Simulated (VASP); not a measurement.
Wanted: the native input for a VASP 6.6.1 run.

* Task: single point
* Functional: PBE
* Potentials or basis: VASP PAW PBE potentials, release 64 (Sm_3, Zn, Te), 4f in core
* Cutoff: 500 eV
* k mesh: 3 × 3 × 4
* Occupations: gaussian, width 0.1 eV
* Spin: no spin polarisation
* Dipole correction: no
* Further INCAR settings: ALGO = Normal; EDIFF = 1e-06; NBANDS = 35

The structure of Sm2ZnTe3 lies in POSCAR:

```
Sm2ZnTe3
1.0
    8.1012591035     -0.0000000034      0.0000000000
   -4.0506295488      7.0158961880      0.0000000000
    0.0000000000      0.0000000000      4.1043301062
Sm Zn Te
2 1 3
Direct
    0.3333333333      0.6666666667      0.5000000000
    0.6666666667      0.3333333333      0.5000000000
    0.0000000000      0.0000000000      0.5000000000
    0.0000000000      0.5000000000      0.0000000000
    0.5000000000      0.0000000000      0.0000000000
    0.5000000000      0.5000000000      0.0000000000
```

The cell was generated, and may not be a known phase.

The input as run:

INCAR

```
SYSTEM = Sm2ZnTe3
PREC = Accurate
ENCUT = 500
EDIFF = 1E-6
ISMEAR = 0
SIGMA = 0.1
LREAL = .False.
LASPH = .True.
NELM = 200
ALGO = Normal
ISIF = 2
LWAVE = .False.
LCHARG = .False.
GGA = PE
NBANDS = 35
GGA_COMPAT = .False.
LMAXMIX = 6
```

KPOINTS

```
regular mesh
0
Gamma
  3 3 4
  0 0 0
```

Potentials or basis: VASP PAW PBE potentials, release 64 (Sm_3, Zn, Te), 4f in core.

Launch:

```sh
$ cat potpaw_PBE.64/Sm_3/POTCAR potpaw_PBE.64/Zn/POTCAR potpaw_PBE.64/Te/POTCAR > POTCAR
$ mpirun -np 1 vasp_std > vasp.out
```

It gave:

| Property | Result |
| --- | --- |
| Pressure | 0.2 GPa |
| Band gap on the k mesh | zero (bands 26 and 27 overlap by 0.34 eV) |

Caveat: the k points lie up to 0.38 Å⁻¹ apart; spin-orbit coupling is left out, which moves the levels of the heavy elements; the 4f electrons are frozen in the core, so they carry no moment and show no levels.

It took 64 s on 1 thread of AMD EPYC 7R13 Processor (Zen 3), with other jobs on the host, peak memory 0.31 GiB.
